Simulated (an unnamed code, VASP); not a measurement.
Two plane-wave programs on CdSe

File POSCAR:

```
CdSe
1.0
    0.0000000000      3.1269791076      3.1269791076
    3.1269791076      0.0000000000      3.1269791076
    3.1269791076      3.1269791076      0.0000000000
Cd Se
1 1
Direct
    0.0000000000      0.0000000000      0.0000000000
    0.7500000000      0.7500000000      0.7500000000
```

The input INCAR.step1:

```
SYSTEM = CdSe
PREC     = Accurate       ! precision mode
ENCUT    = 520            ! plane-wave cutoff, eV
ISMEAR   = 0              ! smearing method
SIGMA    = 0.05           ! smearing width, eV
LREAL    = .FALSE.        ! projectors in reciprocal space
LASPH    = .TRUE.         ! aspherical terms in the spheres
NELM     = 100            ! most SCF steps
NBANDS   = 16             ! bands
GGA      = PE             ! functional
ALGO     = Normal         ! electronic algorithm
EDIFF    = 1E-4           ! SCF threshold, eV
LWAVE    = .TRUE.         ! write WAVECAR
LCHARG   = .FALSE.        ! write CHGCAR
```

The input INCAR.step2:

```
SYSTEM = CdSe
PREC     = Accurate       ! precision mode
ENCUT    = 520            ! plane-wave cutoff, eV
EDIFF    = 1E-6           ! SCF threshold, eV
ISMEAR   = 0              ! smearing method
SIGMA    = 0.05           ! smearing width, eV
LREAL    = .FALSE.        ! projectors in reciprocal space
LASPH    = .TRUE.         ! aspherical terms in the spheres
NELM     = 100            ! most SCF steps
ALGO     = Normal         ! electronic algorithm
ISIF     = 2              ! what is computed and relaxed
LWAVE    = .FALSE.        ! write WAVECAR
LCHARG   = .TRUE.         ! write CHGCAR
METAGGA  = R2SCAN         ! meta-GGA
LMIXTAU  = .TRUE.       
LELF     = .TRUE.         ! ELF
LVHAR    = .TRUE.       
NBANDS   = 16             ! bands
ISTART   = 1
```

Contents of KPOINTS:

```
Automatic mesh
0
G
  10 10 10
  0 0 0
```

Input for the unnamed code:

```yaml
crystal:
  lattice:
    - [0.0, 3.1269791076, 3.1269791076]
    - [3.1269791076, 0.0, 3.1269791076]
    - [3.1269791076, 3.1269791076, 0.0]
  atoms:
    - { symbol: Cd, position: [0.0, 0.0, 0.0] }
    - { symbol: Se, position: [0.75, 0.75, 0.75] }
basis:
  ecutwfc: 500
kpoints:
  mp_grid: { grid: [10, 10, 10] }
hamiltonian:
  xc: r2scan
scf:
  occupations: { method: gaussian, width: 0.05 }
output:
  forces: true
  stress: true
  eigenvalues: true
  populations: true
  write_density: true
  write_potential: true
  elf: true
  volumetric_format: npy
```

Alike in both runs: task single point; functional r2SCAN; k mesh 10 × 10 × 10; occupations gaussian, width 0.05 eV; no spin polarisation.

|  | VASP | unnamed code |
| --- | --- | --- |
| version | VASP 6.6.1 | unnamed code |
| potentials or method | VASP PAW PBE potentials, release 64 (Cd, Se) | scalar-relativistic, plane waves, PAW |
| plane-wave cutoff (eV) | 520 | 500 |
| valence electrons in the cell | 18 | 36 |

|  | VASP | unnamed code | unnamed code less VASP |
| --- | --- | --- | --- |
| gap on the k mesh at the Fermi level (eV) | 0.90 | 0.91 | +0.011 |
| least direct gap on the mesh (eV) | 0.90 | 0.91 | +0.011 |
| pressure (GPa) | -2.5 | -2.6 | -0.18 |

VASP's potentials were made for PBE, not for r2SCAN. VASP's potentials hold 18 valence electrons a cell and the unnamed code's 36, so a difference there can come from the potentials and not from the codes.

Run times:

- unnamed code: 29 s of wall time on 1 thread (processor not recorded), started by `dft run input.yaml --threads 1 --pin off --max-ram 1331MiB --backend cpu --events-out ev --progress --plain --runs-dir out`.

Each time is that of a single run on a host shared with other jobs, which can slow it. A run may also have computed things that aren't shown. The unnamed code was a development build. These times show the scale of the cost.
